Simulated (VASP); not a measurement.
# MgZn3O4 (P-43m) in VASP: a series of runs

MgZn3O4 is run at these levels: PBE; tasks: single point.

Program: VASP 6.6.1. These are calculated values, not measurements. Logs are shortened: lines on timing, memory, paths and dates and some standing lists are left out, and cuts for length are marked.

### Step 1. The cell of the first run

Symmetry: P-43m, No. 215, cubic system. Conventional cell: a = 4.598 Å, b = 4.598 Å, c = 4.598 Å, α = 90.00°, β = 90.00°, γ = 90.00°. Mg (site symmetry -43m) has 4 O at 1.99 Å within 2.6 Å. Zn (site symmetry -42m) has 4 O at 1.99 Å within 2.6 Å. O (site symmetry 3m) has 1 Mg at 1.99 Å and 3 Zn at 1.99 Å within 2.6 Å.

### Step 2. Single point, PBE

INCAR

```
ALGO = Normal
EDIFF = 1E-7
ENCUT = 520
GGA = PE
ISIF = 2
ISMEAR = 0
LASPH = T
LCHARG = F
LREAL = F
LWAVE = F
NBANDS = 41
NELM = 100
PREC = Accurate
SIGMA = 0.1
```

KPOINTS

```
k-points
0
Gamma
  4 4 4
```

POSCAR

```
MgZn3O4
1.0
    4.5982569100      0.0000000000      0.0000000000
    0.0000000000      4.5982569100      0.0000000000
    0.0000000000      0.0000000000      4.5982569100
Mg Zn O
1 3 4
Direct
    0.5000000000      0.5000000000      0.5000000000
    0.5000000000      0.0000000000      0.0000000000
    0.0000000000      0.0000000000      0.5000000000
    0.0000000000      0.5000000000      0.0000000000
    0.2500000000      0.7500000000      0.2500000000
    0.2500000000      0.2500000000      0.7500000000
    0.7500000000      0.7500000000      0.7500000000
    0.7500000000      0.2500000000      0.2500000000
```

Potentials or basis: VASP PAW PBE potentials, release 64 (Mg, Zn, O).

On the command line:

```bash
$ cat potpaw_PBE.64/Mg/POTCAR potpaw_PBE.64/Zn/POTCAR potpaw_PBE.64/O/POTCAR > POTCAR
$ mpirun -np 1 vasp_std > vasp.out
```

OUTCAR:

```text
EDIFF = 1E-7
   ENCUT = 520
   GGA = PE
   ISIF = 2
   ISMEAR = 0
   LASPH = T
   LREAL = F
   NELM = 100
   PREC = Accurate

 ion  position               nearest neighbor table
   1  0.500  0.500  0.500-   5 1.99   6 1.99   7 1.99   8 1.99   3 3.25   4 3.25   2 3.25   2 3.25
                             4 3.25   2 3.25   3 3.25   2 3.25   3 3.25   4 3.25   4 3.25   3 3.25
   2  0.500  0.000  0.000-   5 1.99   6 1.99   7 1.99   8 1.99   1 3.25   1 3.25   1 3.25   1 3.25

   3  0.000  0.000  0.500-   5 1.99   6 1.99   7 1.99   8 1.99   1 3.25   1 3.25   1 3.25   1 3.25

   4  0.000  0.500  0.000-   5 1.99   6 1.99   7 1.99   8 1.99   1 3.25   1 3.25   1 3.25   1 3.25

   5  0.250  0.750  0.250-   1 1.99   2 1.99   3 1.99   4 1.99
   6  0.250  0.250  0.750-   1 1.99   2 1.99   3 1.99   4 1.99
   7  0.750  0.750  0.750-   1 1.99   2 1.99   3 1.99   4 1.99
   8  0.750  0.250  0.250-   1 1.99   2 1.99   3 1.99   4 1.99

  LATTYP: Found a simple cubic cell.
 ALAT       =     4.5982569100

  Lattice vectors:

 A1 = (   4.5982569100,   0.0000000000,   0.0000000000)
 A2 = (   0.0000000000,   4.5982569100,   0.0000000000)
 A3 = (   0.0000000000,   0.0000000000,   4.5982569100)

Analysis of symmetry for initial positions (statically):
=====================================================================
 Subroutine PRICEL returns:
 Original cell was already a primitive cell.

 Routine SETGRP: Setting up the symmetry group for a
 simple cubic supercell.

 Subroutine GETGRP returns: Found 24 space group operations
 (whereof 24 operations were pure point group operations)
 out of a pool of 48 trial point group operations.

The static configuration has the point symmetry T_d .

Analysis of symmetry for dynamics (positions and initial velocities):
=====================================================================
 Subroutine PRICEL returns:
 Original cell was already a primitive cell.

 Routine SETGRP: Setting up the symmetry group for a
 simple cubic supercell.

 Subroutine GETGRP returns: Found 24 space group operations
 (whereof 24 operations were pure point group operations)
 out of a pool of 48 trial point group operations.

The dynamic configuration has the point symmetry T_d .

 Subroutine INISYM returns: Found 24 space group operations
 (whereof 24 operations are pure point group operations),
 and found     1 'primitive' translations

----------------------------------------------------------------------------------------

                                     Primitive cell

  volume of cell :      97.2254

  direct lattice vectors                    reciprocal lattice vectors
     4.598256910  0.000000000  0.000000000     0.217473712  0.000000000  0.000000000
     0.000000000  4.598256910  0.000000000     0.000000000  0.217473712  0.000000000
     0.000000000  0.000000000  4.598256910     0.000000000  0.000000000  0.217473712

  length of vectors
     4.598256910  4.598256910  4.598256910     0.217473712  0.217473712  0.217473712

  position of ions in fractional coordinates (direct lattice)
     0.500000000  0.500000000  0.500000000
     0.500000000  0.000000000  0.000000000
     0.000000000  0.000000000  0.500000000
     0.000000000  0.500000000  0.000000000
     0.250000000  0.750000000  0.250000000
     0.250000000  0.250000000  0.750000000
     0.750000000  0.750000000  0.750000000
     0.750000000  0.250000000  0.250000000

  ion indices of the primitive-cell ions
   primitive index   ion index
                 1           1
                 2           2
                 3           3
                 4           4
                 5           5
                 6           6
                 7           7
                 8           8

----------------------------------------------------------------------------------------

 KPOINTS: k-points

Automatic generation of k-mesh.
 Grid dimensions read from file:
 generate k-points for:    4    4    4

 Generating k-lattice:

  Cartesian coordinates                     Fractional coordinates (reciprocal lattice)
     0.054368428  0.000000000  0.000000000     0.250000000  0.000000000  0.000000000
     0.000000000  0.054368428  0.000000000     0.000000000  0.250000000  0.000000000
     0.000000000  0.000000000  0.054368428     0.000000000  0.000000000  0.250000000

  Length of vectors
     0.054368428  0.054368428  0.054368428

  Shift w.r.t. Gamma in fractional coordinates (k-lattice)
     0.000000000  0.000000000  0.000000000

 Subroutine IBZKPT returns following result:
 ===========================================

 Found     10 irreducible k-points:

 Following reciprocal coordinates:
            Coordinates               Weight
  0.000000  0.000000  0.000000      1.000000
  0.250000  0.000000  0.000000      6.000000
  0.500000  0.000000  0.000000      3.000000
  0.250000  0.250000  0.000000     12.000000
  0.500000  0.250000  0.000000     12.000000
  0.500000  0.500000  0.000000      3.000000
  0.250000  0.250000  0.250000      8.000000
  0.500000  0.250000  0.250000     12.000000
  0.500000  0.500000  0.250000      6.000000
  0.500000  0.500000  0.500000      1.000000
   k-points           NKPTS =     10   k-points in BZ     NKDIM =     10   number of bands    NBANDS=     41
   number of dos      NEDOS =    301   number of ions     NIONS =      8
   total plane-waves  NPLWV =  46656
   dimension x,y,z NGX =    36 NGY =   36 NGZ =   36
   dimension x,y,z NGXF=    72 NGYF=   72 NGZF=   72
   ions per type =               1   3   4
   NGX,Y,Z   is equivalent  to a cutoff of  13.02, 13.02, 13.02 a.u.
   NGXF,Y,Z  is equivalent  to a cutoff of  26.03, 26.03, 26.03 a.u.
 SYSTEM =  unknown system
   PREC   = accura    normal or accurate (medium, high low for compatibility)
   ISTART =      0    job   : 0-new  1-cont  2-samecut
   ICHARG =      2    charge: 1-file 2-atom 10-const
   ISPIN  =      1    spin polarized calculation?
   LNONCOLLINEAR =      F non collinear calculations
   LSORBIT =      F    spin-orbit coupling
   LASPH  =      T    aspherical Exc in radial PAW
   ENCUT  =  520.0 eV  38.22 Ry    6.18 a.u.   8.55  8.55  8.55*2*pi/ulx,y,z
   NELM   =    100;   NELMIN=  2; NELMDL= -5     # of ELM steps
   EDIFF  = 0.1E-06   stopping-criterion for ELM
   LREAL  =      F    real-space projection
   EDIFFG = 0.1E-05   stopping-criterion for IOM
   NSW    =      0    number of steps for IOM
   IBRION =     -1    ionic relax: 0-MD 1-quasi-New 2-CG
   NFREE  =      0    steps in history (QN), initial steepest desc. (CG)
   ISIF   =      2    stress and relaxation
   ISYM   =      2    0-nonsym 1-usesym 2-fastsym
   POTIM  = 0.5000    time-step for ionic-motion
   TEBEG  =    0.0;   TEEND  =   0.0 temperature during run
   PSTRESS=    0.0 pullay stress
   NELECT =      62.0000    total number of electrons
   NUPDOWN=      -1.0000    fix difference up-down
   EMIN   =  10.00;   EMAX   =-10.00  energy-range for DOS
   EFERMI =   0.00;   METHOD = LEGACY
   ISMEAR =     0;   SIGMA  =   0.10  broadening in eV -4-tet -1-fermi 0-gaus
   EFERMI_NEDOS =   21; number of points for ismear=-14 and -15
   IALGO  =     38    algorithm
   IMIX   =      4    mixing-type and parameters
     AMIX     =   0.40;   BMIX     =  1.00
     AMIX_MAG =   1.60;   BMIX_MAG =  1.00
  volume/ion in A,a.u.               =      12.15        82.01
  Fermi-wavevector in a.u.,A,eV,Ry     =   1.409112  2.662835 27.015680  1.985596
  Thomas-Fermi vector in A             =   2.531201
   LORBIT       =      0    0 simple, 1 ext, 2 COOP (PROOUT), +10 PAW based schemes
   GGA     = PE    functional components
   LHFCALC =     F    Hartree Fock is set to
   AEXX    =    0.0000 exact exchange contribution
   IVDW    =     0    specifies the selected vdW correction
   LEPSILON=     F    determine dielectric tensor
   LRPA    =     F    only Hartree local field effects (RPA)
 non-spin polarized calculation
 Gauss-broadening in eV      SIGMA  =   0.10
  energy-cutoff  :      520.00
  volume of cell :       97.23
 maximum number of plane-waves:      2657
 NGX is ok and might be reduce to    36
   NGX = 17   NGY = 17   NGZ = 17

 number of electron      61.9999995 magnetization

 Free energy of the ion-electron system (eV)
  ---------------------------------------------------
  ext. energy  EPLUGINS =         0.00000000
  ---------------------------------------------------
  free energy    TOTEN  =       -38.50688827 eV

  energy without entropy =      -38.50688827  energy(sigma->0) =      -38.50688827

 E-fermi :   1.5023     XC(G=0): -10.5089

 val. band max:        1.0060438247   @ k =   0.0000   0.0000   0.0000
 cond. band min:       2.2834130679   @ k =   0.0000   0.0000   0.0000
 fundamental gap:      1.2773692433
 Fermi energy:         1.5022958194

 k-point     1 :       0.0000    0.0000    0.0000
  band No.  band energies     occupation
      1     -16.4643      2.00000
      2     -15.6078      2.00000
      3     -15.6078      2.00000
      4     -15.6078      2.00000
      5      -4.5361      2.00000
      6      -4.5361      2.00000
[... 33 lines left out ...]
     40      12.5381      0.00000
     41      12.8756      0.00000

 k-point     2 :       0.2500    0.0000    0.0000
  band No.  band energies     occupation
      1     -16.3437      2.00000
      2     -15.7372      2.00000
      3     -15.6060      2.00000
      4     -15.6060      2.00000
      5      -4.5650      2.00000
      6      -4.3947      2.00000
[... 33 lines left out ...]
     40      12.3475      0.00000
     41      12.6630      0.00000

 k-point     3 :       0.5000    0.0000    0.0000
  band No.  band energies     occupation
      1     -16.0618      2.00000
      2     -16.0272      2.00000
      3     -15.6038      2.00000
      4     -15.6038      2.00000
      5      -4.5237      2.00000
      6      -4.4993      2.00000
[... 259 lines left out ...]
      2     -15.8194      2.00000
      3     -15.8191      2.00000
      4     -15.7887      2.00000
      5      -4.1714      2.00000
      6      -4.1714      2.00000
[... 33 lines left out ...]
     40      12.5895      0.00000
     41      13.0270      0.00000

 k-point    10 :       0.5000    0.5000    0.5000
  band No.  band energies     occupation
      1     -15.8118      2.00000
      2     -15.8118      2.00000
      3     -15.8118      2.00000
      4     -15.7831      2.00000
      5      -4.1257      2.00000
      6      -4.1257      2.00000
[... 33 lines left out ...]
     40      13.7090      0.00000
     41      13.7090      0.00000

------------------------ aborting loop because EDIFF is reached ----------------------------------------

  FORCE on cell =-STRESS in cart. coord.  units (eV):
  Direction    XX          YY          ZZ          XY          YZ          ZX
  --------------------------------------------------------------------------------------
  -------------------------------------------------------------------------------------
  Total        1.1824379      1.1824379      1.1824379      0.0000000     -0.0000000      0.0000000
  in kB       19.4853956     19.4853956     19.4853956      0.0000000     -0.0000000      0.0000000
  external PRESSURE =      19.4853956 kB  Pullay stress =       0.0000000 kB

 VOLUME and BASIS-vectors are now :
 -----------------------------------------------------------------------------
  energy-cutoff  :      520.00
  volume of cell :       97.23
      direct lattice vectors                 reciprocal lattice vectors
     4.598256910  0.000000000  0.000000000     0.217473712  0.000000000  0.000000000
     0.000000000  4.598256910  0.000000000     0.000000000  0.217473712  0.000000000
     0.000000000  0.000000000  4.598256910     0.000000000  0.000000000  0.217473712

 POSITION                                       TOTAL-FORCE (eV/Angst)
 -----------------------------------------------------------------------------------
      2.29913      2.29913      2.29913         0.000000      0.000000      0.000000
      2.29913      0.00000      0.00000         0.000000      0.000000     -0.000000
      0.00000      0.00000      2.29913         0.000000      0.000000     -0.000000
      0.00000      2.29913      0.00000         0.000000      0.000000     -0.000000
      1.14956      3.44869      1.14956         0.161916     -0.161916      0.161916
      1.14956      1.14956      3.44869         0.161916      0.161916     -0.161916
      3.44869      3.44869      3.44869        -0.161916     -0.161916     -0.161916
      3.44869      1.14956      1.14956        -0.161916      0.161916      0.161916
 -----------------------------------------------------------------------------------
    total drift:                                0.000000     -0.000000     -0.000000

  FREE ENERGIE OF THE ION-ELECTRON SYSTEM (eV)
  ---------------------------------------------------
  free  energy   TOTEN  =       -38.5068882688 eV

  energy  without entropy=      -38.5068882688  energy(sigma->0) =      -38.50688827
```

Wall time 45 s (1 thread of Intel Xeon Platinum 8259CL at 2.50GHz (Skylake/Cascade Lake), shared host); peak memory 0.21 GiB.

What came out:

| Property | Result |
| --- | --- |
| Free energy | -38.5069 eV |
| Pressure | 1.9 GPa |
| Band gap on the k mesh | 1.28 eV, direct |

### Step 3. Single point, PBE

This run uses another cell than the first one, of 12.27 Å³/atom, 1.010 times its volume.

INCAR

```
SYSTEM = MgZn3O4
  ALGO = Normal
  EDIFF = 1E-6
  ENCUT = 520
  GGA = PE
  ISIF = 2
  ISMEAR = 0
  LASPH = .TRUE.
  LCHARG = .FALSE.
  LREAL = .FALSE.
  LWAVE = .FALSE.
  NBANDS = 41
  NELM = 60
  PREC = Accurate
  SIGMA = 0.02
```

KPOINTS

```
k-points
0
G
  6 6 6
  0 0 0
```

POSCAR

```
MgZn3O4
1.0
    4.6130043161      0.0000000000      0.0000000000
    0.0000000000      4.6130043161      0.0000000000
    0.0000000000      0.0000000000      4.6130043161
Mg Zn O
1 3 4
Direct
    0.5000000000      0.5000000000      0.5000000000
    0.5000000000      0.0000000000      0.0000000000
    0.0000000000      0.0000000000      0.5000000000
    0.0000000000      0.5000000000      0.0000000000
    0.2516813164      0.7483186836      0.2516813164
    0.2516813164      0.2516813164      0.7483186836
    0.7483186836      0.7483186836      0.7483186836
    0.7483186836      0.2516813164      0.2516813164
```

Potentials or basis: VASP PAW PBE potentials, release 64 (Mg, Zn, O).

On the command line:

```bash
$ cat potpaw_PBE.64/Mg/POTCAR potpaw_PBE.64/Zn/POTCAR potpaw_PBE.64/O/POTCAR > POTCAR
$ mpirun -np 1 vasp_std > vasp.out
```

It took 77 s on 1 thread of Intel Xeon Platinum 8259CL at 2.50GHz (Skylake/Cascade Lake), shared host; peak memory 0.24 GiB.

Results (log left out):

| Quantity | Value |
| --- | --- |
| Free energy | -38.5259 eV |
| Pressure | 0.6 GPa |
| Largest force | 0.064 eV/Å |
| Band gap on the k mesh | 1.28 eV, direct |

Forces on the atoms (eV/Å):
```
Mg   0.000  0.000  0.000
Zn   0.000  0.000  0.000
Zn   0.000  0.000  0.000
Zn   0.000  0.000  0.000
O    0.037 -0.037  0.037
O    0.037  0.037 -0.037
O   -0.037 -0.037 -0.037
O   -0.037  0.037  0.037
```

Levels at points of the mesh, in eV from the valence-band top:
| k point | band 29 | band 30 | band 31 | band 32 | band 33 | band 34 |
| --- | --- | --- | --- | --- | --- | --- |
| (0.00, 0.00, 0.00) | 0.00 | 0.00 | 0.00 | 1.28 | 5.47 | 5.47 |
| (0.50, 0.00, 0.00) | -1.15 | -0.61 | -0.61 | 4.18 | 4.35 | 7.27 |
| (0.50, 0.50, 0.00) | -0.72 | -0.71 | -0.40 | 5.86 | 6.01 | 6.01 |
| (0.50, 0.50, 0.50) | -0.45 | -0.45 | -0.45 | 5.64 | 5.64 | 5.64 |

Expect the measured gap to be larger: semilocal functionals such as PBE lack the derivative discontinuity.
